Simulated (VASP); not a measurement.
# TiN (Fm-3m) in VASP: single point with PBEsol

Aim: the single point of TiN with PBEsol.

Program: VASP 6.6.1. These are calculated values, not measurements. Logs are shortened: lines on timing, memory, paths and dates and some standing lists are left out, and cuts for length are marked.

## Step 1: The cell of the first run

It takes space group Fm-3m (No. 225, cubic). Conventional cell: a = 4.204 Å, b = 4.204 Å, c = 4.204 Å, α = 90.00°, β = 90.00°, γ = 90.00°. Within 2.8 Å of Ti (site symmetry m-3m) lie 6 N at 2.10 Å. N (site symmetry m-3m) has 6 Ti at 2.10 Å within 2.8 Å.

## Step 2: Single point, PBEsol

File INCAR:

```
SYSTEM = TiN
ALGO     = Normal         ! electronic algorithm
EDIFF    = 1E-6           ! SCF threshold, eV
ENCUT    = 600            ! plane-wave cutoff, eV
GGA      = PS             ! functional
GGA_COMPAT= .FALSE.      
ISIF     = 2              ! what is computed and relaxed
ISMEAR   = 0              ! smearing method
LASPH    = .TRUE.         ! aspherical terms in the spheres
LCHARG   = .FALSE.        ! write CHGCAR
LREAL    = .FALSE.        ! projectors in reciprocal space
LWAVE    = .FALSE.        ! write WAVECAR
NBANDS   = 16             ! bands
NELM     = 120            ! most SCF steps
PREC     = Accurate       ! precision mode
SIGMA    = 0.1            ! smearing width, eV
```

File KPOINTS:

```
k-points
0
G
  18 18 18
  0 0 0
```

File POSCAR:

```
TiN
1.0
    0.0000000000      2.1019444411      2.1019444411
    2.1019444411      0.0000000000      2.1019444411
    2.1019444411      2.1019444411      0.0000000000
Ti N
1 1
Direct
    0.0000000000      0.0000000000      0.0000000000
    0.5000000000      0.5000000000      0.5000000000
```

Potentials or basis: VASP PAW PBE potentials, release 64 (Ti_sv, N).

Run with:

```
cat potpaw_PBE.64/Ti_sv/POTCAR potpaw_PBE.64/N/POTCAR > POTCAR
mpirun -np 1 vasp_std > vasp.out
```

OUTCAR:

```text
SYSTEM = TiN
   EDIFF = 1E-6
   ENCUT = 600
   GGA = PS
   ISIF = 2
   ISMEAR = 0
   LASPH = .TRUE.
   LREAL = .FALSE.
   NELM = 120
   PREC = Accurate

 ion  position               nearest neighbor table
   1  0.000  0.000  0.000-   2 2.10   2 2.10   2 2.10   2 2.10   2 2.10   2 2.10
   2  0.500  0.500  0.500-   1 2.10   1 2.10   1 2.10   1 2.10   1 2.10   1 2.10

  LATTYP: Found a face centered cubic cell.
 ALAT       =     4.2038888822

  Lattice vectors:

 A1 = (   0.0000000000,   2.1019444411,   2.1019444411)
 A2 = (   2.1019444411,   0.0000000000,   2.1019444411)
 A3 = (   2.1019444411,   2.1019444411,   0.0000000000)

Analysis of symmetry for initial positions (statically):
=====================================================================
 Subroutine PRICEL returns:
 Original cell was already a primitive cell.

 Routine SETGRP: Setting up the symmetry group for a
 face centered cubic supercell.

 Subroutine GETGRP returns: Found 48 space group operations
 (whereof 48 operations were pure point group operations)
 out of a pool of 48 trial point group operations.

The static configuration has the point symmetry O_h .

Analysis of symmetry for dynamics (positions and initial velocities):
=====================================================================
 Subroutine PRICEL returns:
 Original cell was already a primitive cell.

 Routine SETGRP: Setting up the symmetry group for a
 face centered cubic supercell.

 Subroutine GETGRP returns: Found 48 space group operations
 (whereof 48 operations were pure point group operations)
 out of a pool of 48 trial point group operations.

The dynamic configuration has the point symmetry O_h .

 Subroutine INISYM returns: Found 48 space group operations
 (whereof 48 operations are pure point group operations),
 and found     1 'primitive' translations

----------------------------------------------------------------------------------------

                                     Primitive cell

  volume of cell :      18.5735

  direct lattice vectors                    reciprocal lattice vectors
     0.000000000  2.101944441  2.101944441    -0.237874984  0.237874984  0.237874984
     2.101944441  0.000000000  2.101944441     0.237874984 -0.237874984  0.237874984
     2.101944441  2.101944441  0.000000000     0.237874984  0.237874984 -0.237874984

  length of vectors
     2.972598336  2.972598336  2.972598336     0.412011558  0.412011558  0.412011558

  position of ions in fractional coordinates (direct lattice)
     0.000000000  0.000000000  0.000000000
     0.500000000  0.500000000  0.500000000

  ion indices of the primitive-cell ions
   primitive index   ion index
                 1           1
                 2           2

----------------------------------------------------------------------------------------

 KPOINTS: k-points

Automatic generation of k-mesh.
 Grid dimensions read from file:
 generate k-points for:   18   18   18

 Generating k-lattice:

  Cartesian coordinates                     Fractional coordinates (reciprocal lattice)
    -0.013215277  0.013215277  0.013215277     0.055555556  0.000000000  0.000000000
     0.013215277 -0.013215277  0.013215277     0.000000000  0.055555556  0.000000000
     0.013215277  0.013215277 -0.013215277     0.000000000  0.000000000  0.055555556

  Length of vectors
     0.022889531  0.022889531  0.022889531

  Shift w.r.t. Gamma in fractional coordinates (k-lattice)
     0.000000000  0.000000000  0.000000000

 Subroutine IBZKPT returns following result:
 ===========================================

 Found    195 irreducible k-points:

 Following reciprocal coordinates:
            Coordinates               Weight
  0.000000  0.000000  0.000000      1.000000
  0.055556  0.000000  0.000000      8.000000
  0.111111  0.000000  0.000000      8.000000
  0.166667  0.000000  0.000000      8.000000
  0.222222  0.000000  0.000000      8.000000
  0.277778  0.000000  0.000000      8.000000
[... 16 lines left out ...]
 -0.277778  0.055556  0.000000     24.000000
 -0.222222  0.055556  0.000000     24.000000
 [... further k-points ...]
   k-points           NKPTS =    195   k-points in BZ     NKDIM =    195   number of bands    NBANDS=     16
   number of dos      NEDOS =    301   number of ions     NIONS =      2
   total plane-waves  NPLWV =  13824
   dimension x,y,z NGX =    24 NGY =   24 NGZ =   24
   dimension x,y,z NGXF=    48 NGYF=   48 NGZF=   48
   ions per type =               1   1
   NGX,Y,Z   is equivalent  to a cutoff of  13.42, 13.42, 13.42 a.u.
   NGXF,Y,Z  is equivalent  to a cutoff of  26.84, 26.84, 26.84 a.u.
 SYSTEM =  TiN
   PREC   = accura    normal or accurate (medium, high low for compatibility)
   ISTART =      0    job   : 0-new  1-cont  2-samecut
   ICHARG =      2    charge: 1-file 2-atom 10-const
   ISPIN  =      1    spin polarized calculation?
   LNONCOLLINEAR =      F non collinear calculations
   LSORBIT =      F    spin-orbit coupling
   LASPH  =      T    aspherical Exc in radial PAW
   ENCUT  =  600.0 eV  44.10 Ry    6.64 a.u.   5.94  5.94  5.94*2*pi/ulx,y,z
   NELM   =    120;   NELMIN=  2; NELMDL= -5     # of ELM steps
   EDIFF  = 0.1E-05   stopping-criterion for ELM
   LREAL  =      F    real-space projection
   EDIFFG = 0.1E-04   stopping-criterion for IOM
   NSW    =      0    number of steps for IOM
   IBRION =     -1    ionic relax: 0-MD 1-quasi-New 2-CG
   NFREE  =      0    steps in history (QN), initial steepest desc. (CG)
   ISIF   =      2    stress and relaxation
   ISYM   =      2    0-nonsym 1-usesym 2-fastsym
   POTIM  = 0.5000    time-step for ionic-motion
   TEBEG  =    0.0;   TEEND  =   0.0 temperature during run
   PSTRESS=    0.0 pullay stress
   NELECT =      17.0000    total number of electrons
   NUPDOWN=      -1.0000    fix difference up-down
   EMIN   =  10.00;   EMAX   =-10.00  energy-range for DOS
   EFERMI =   0.00;   METHOD = LEGACY
   ISMEAR =     0;   SIGMA  =   0.10  broadening in eV -4-tet -1-fermi 0-gaus
   EFERMI_NEDOS =   21; number of points for ismear=-14 and -15
   IALGO  =     38    algorithm
   IMIX   =      4    mixing-type and parameters
     AMIX     =   0.40;   BMIX     =  1.00
     AMIX_MAG =   1.60;   BMIX_MAG =  1.00
  volume/ion in A,a.u.               =       9.29        62.67
  Fermi-wavevector in a.u.,A,eV,Ry     =   1.589498  3.003715 34.375160  2.526503
  Thomas-Fermi vector in A             =   2.688338
   LORBIT       =      0    0 simple, 1 ext, 2 COOP (PROOUT), +10 PAW based schemes
   GGA     = PS    functional components
   LHFCALC =     F    Hartree Fock is set to
   AEXX    =    0.0000 exact exchange contribution
   IVDW    =     0    specifies the selected vdW correction
   LEPSILON=     F    determine dielectric tensor
   LRPA    =     F    only Hartree local field effects (RPA)
 non-spin polarized calculation
 Gauss-broadening in eV      SIGMA  =   0.10
  energy-cutoff  :      600.00
  volume of cell :       18.57
 maximum number of plane-waves:       636
   NGX = 11   NGY = 11   NGZ = 11

 number of electron      16.9999998 magnetization

 Free energy of the ion-electron system (eV)
  ---------------------------------------------------
  ext. energy  EPLUGINS =         0.00000000
  ---------------------------------------------------
  free energy    TOTEN  =       -20.78363771 eV

  energy without entropy =      -20.77962221  energy(sigma->0) =      -20.78162996

 E-fermi :  11.6750     XC(G=0): -13.3718

 val. band max:       11.6388564455   @ k =  -0.1667   0.1111   0.0000
 cond. band min:      11.6835438640   @ k =   0.4444   0.2222   0.1111
 fundamental gap:      0.0446874184
 Fermi energy:        11.6749759899

 k-point     1 :       0.0000    0.0000    0.0000
  band No.  band energies     occupation
      1     -45.8910      2.00000
      2     -21.9505      2.00000
      3     -21.9505      2.00000
      4     -21.9505      2.00000
      5      -5.5283      2.00000
      6       9.6241      2.00000
[... 8 lines left out ...]
     15      24.8145      0.00000
     16      31.7685      0.00000

 k-point     2 :       0.0556    0.0000    0.0000
  band No.  band energies     occupation
      1     -45.8877      2.00000
      2     -21.9737      2.00000
      3     -21.9524      2.00000
      4     -21.9524      2.00000
      5      -5.4642      2.00000
      6       9.2423      2.00000
[... 8 lines left out ...]
     15      24.8784      0.00000
     16      31.6698      0.00000

 k-point     3 :       0.1111    0.0000    0.0000
  band No.  band energies     occupation
      1     -45.8780      2.00000
      2     -22.0400      2.00000
      3     -21.9578      2.00000
      4     -21.9578      2.00000
      5      -5.2768      2.00000
      6       8.4341      2.00000
[... 8 lines left out ...]
     15      24.9961      0.00000
     16      31.3905      0.00000

 k-point     4 :       0.1667    0.0000    0.0000
  band No.  band energies     occupation
      1     -45.8632      2.00000
      2     -22.1402      2.00000
      3     -21.9661      2.00000
      4     -21.9661      2.00000
      5      -4.9807      2.00000
      6       7.4818      2.00000
[... 8 lines left out ...]
     15      25.0020      0.00000
     16      30.8166      0.00000

 k-point     5 :       0.2222    0.0000    0.0000
  band No.  band energies     occupation
      1     -45.8449      2.00000
      2     -22.2609      2.00000
      3     -21.9762      2.00000
      4     -21.9762      2.00000
      5      -4.5993      2.00000
      6       6.4991      2.00000
[... 8 lines left out ...]
     15      24.8406      0.00000
     16      29.9638      0.00000

 k-point     6 :       0.2778    0.0000    0.0000
  band No.  band energies     occupation
      1     -45.8254      2.00000
      2     -22.3869      2.00000
      3     -21.9869      2.00000
      4     -21.9869      2.00000
      5      -4.1635      2.00000
      6       5.5560      2.00000
[... 8 lines left out ...]
     15      24.7164      0.00000
     16      28.9597      0.00000

 k-point     7 :       0.3333    0.0000    0.0000
  band No.  band energies     occupation
      1     -45.8070      2.00000
      2     -22.5032      2.00000
      3     -21.9969      2.00000
      4     -21.9969      2.00000
      5      -3.7152      2.00000
      6       4.7099      2.00000
[... 8 lines left out ...]
     15      24.8640      0.00000
     16      27.9677      0.00000

 k-point     8 :       0.3889    0.0000    0.0000
  band No.  band energies     occupation
      1     -45.7920      2.00000
      2     -22.5964      2.00000
      3     -22.0051      2.00000
      4     -22.0051      2.00000
      5      -3.3092      2.00000
      6       4.0207      2.00000
[... 8 lines left out ...]
     15      25.2380      0.00000
     16      27.1286      0.00000

 k-point     9 :       0.4444    0.0000    0.0000
  band No.  band energies     occupation
      1     -45.7821      2.00000
      2     -22.6566      2.00000
      3     -22.0104      2.00000
      4     -22.0104      2.00000
      5      -3.0161      2.00000
      6       3.5584      2.00000
[... 8 lines left out ...]
     15      25.6029      0.00000
     16      26.5617      0.00000
[... 172 lines left out ...]
 k-point    19 :       0.5000    0.0556    0.0000
  band No.  band energies     occupation
      1     -45.7776      2.00000
      2     -22.6665      2.00000
      3     -22.0252      2.00000
      4     -22.0174      2.00000
      5      -2.9480      2.00000
      6       3.4844      2.00000
[... 8 lines left out ...]
     15      25.6360      0.00000
     16      26.3369      0.00000

 k-point    20 :      -0.4444    0.0556    0.0000
  band No.  band energies     occupation
      1     -45.7787      2.00000
      2     -22.6597      2.00000
      3     -22.0290      2.00000
      4     -22.0124      2.00000
      5      -2.9814      2.00000
      6       3.5347      2.00000
[... 8 lines left out ...]
     15      25.5765      0.00000
     16      26.3587      0.00000

 k-point    21 :      -0.3889    0.0556    0.0000
  band No.  band energies     occupation
      1     -45.7865      2.00000
      2     -22.6133      2.00000
      3     -22.0285      2.00000
      4     -22.0041      2.00000
      5      -3.2078      2.00000
      6       3.8833      2.00000
[... 8 lines left out ...]
     15      25.2903      0.00000
     16      26.7117      0.00000

 k-point    22 :      -0.3333    0.0556    0.0000
  band No.  band energies     occupation
      1     -45.7998      2.00000
      2     -22.5322      2.00000
      3     -22.0238      2.00000
      4     -21.9935      2.00000
      5      -3.5686      2.00000
      6       4.4721      2.00000
[... 8 lines left out ...]
     15      24.9239      0.00000
     16      27.3374      0.00000

 k-point    23 :      -0.2778    0.0556    0.0000
  band No.  band energies     occupation
      1     -45.8171      2.00000
      2     -22.4253      2.00000
      3     -22.0154      2.00000
      4     -21.9818      2.00000
      5      -3.9943      2.00000
      6       5.2307      2.00000
[... 8 lines left out ...]
     15      24.7129      0.00000
     16      28.1334      0.00000

 k-point    24 :      -0.2222    0.0556    0.0000
  band No.  band energies     occupation
      1     -45.8362      2.00000
      2     -22.3046      2.00000
      3     -22.0042      2.00000
      4     -21.9705      2.00000
      5      -4.4262      2.00000
      6       6.0949      2.00000
[... 8 lines left out ...]
     15      24.7869      0.00000
     16      28.9885      0.00000

 [... further k-points ...]
[... 5 lines left out ...]
  --------------------------------------------------------------------------------------
  -------------------------------------------------------------------------------------
  Total        0.0401158      0.0401158      0.0401158     -0.0000000      0.0000000      0.0000000
  in kB        3.4604467      3.4604467      3.4604467     -0.0000000      0.0000000      0.0000000
  external PRESSURE =       3.4604467 kB  Pullay stress =       0.0000000 kB

 VOLUME and BASIS-vectors are now :
 -----------------------------------------------------------------------------
  energy-cutoff  :      600.00
  volume of cell :       18.57
      direct lattice vectors                 reciprocal lattice vectors
     0.000000000  2.101944441  2.101944441    -0.237874984  0.237874984  0.237874984
     2.101944441  0.000000000  2.101944441     0.237874984 -0.237874984  0.237874984
     2.101944441  2.101944441  0.000000000     0.237874984  0.237874984 -0.237874984

 POSITION                                       TOTAL-FORCE (eV/Angst)
 -----------------------------------------------------------------------------------
      0.00000      0.00000      0.00000        -0.000000     -0.000000     -0.000000
      2.10194      2.10194      2.10194         0.000000      0.000000      0.000000
 -----------------------------------------------------------------------------------
    total drift:                                0.000000     -0.000000     -0.000000

  FREE ENERGIE OF THE ION-ELECTRON SYSTEM (eV)
  ---------------------------------------------------
  free  energy   TOTEN  =       -20.7836377148 eV

  energy  without entropy=      -20.7796222054  energy(sigma->0) =      -20.78162996
```

It took 63 s on 1 thread of Intel Xeon (Emerald Rapids), shared host; peak memory 0.19 GiB.

What came out:

* Free energy: -20.7836 eV
* Pressure: 0.3 GPa
* Band gap on the k mesh: zero (an odd number of electrons rules out a gap without spin polarisation)

Levels at points of the mesh, in eV from the Fermi level:
```csv
k point,band 5,band 6,band 7,band 8,band 9,band 10,band 11,band 12,band 13,band 14
"(0.00, 0.00, 0.00)",-17.20,-2.05,-2.05,-2.05,-0.65,-0.65,-0.65,0.60,0.60,5.70
"(0.50, 0.00, 0.00)",-14.58,-8.28,-5.63,-5.63,1.78,1.78,2.49,6.00,6.00,6.13
"(0.50, 0.50, 0.00)",-15.76,-5.90,-3.25,-3.25,-3.23,1.72,2.52,2.52,3.86,10.89
```

Caveat: the PAW data sets were made with another functional, which shifts forces and pressure a little; an odd number of electrons without spin polarisation forces a metal; a magnetic or distorted state may lie lower.

The gap in the log of VASP goes by the Fermi energy; the results here count the filled bands.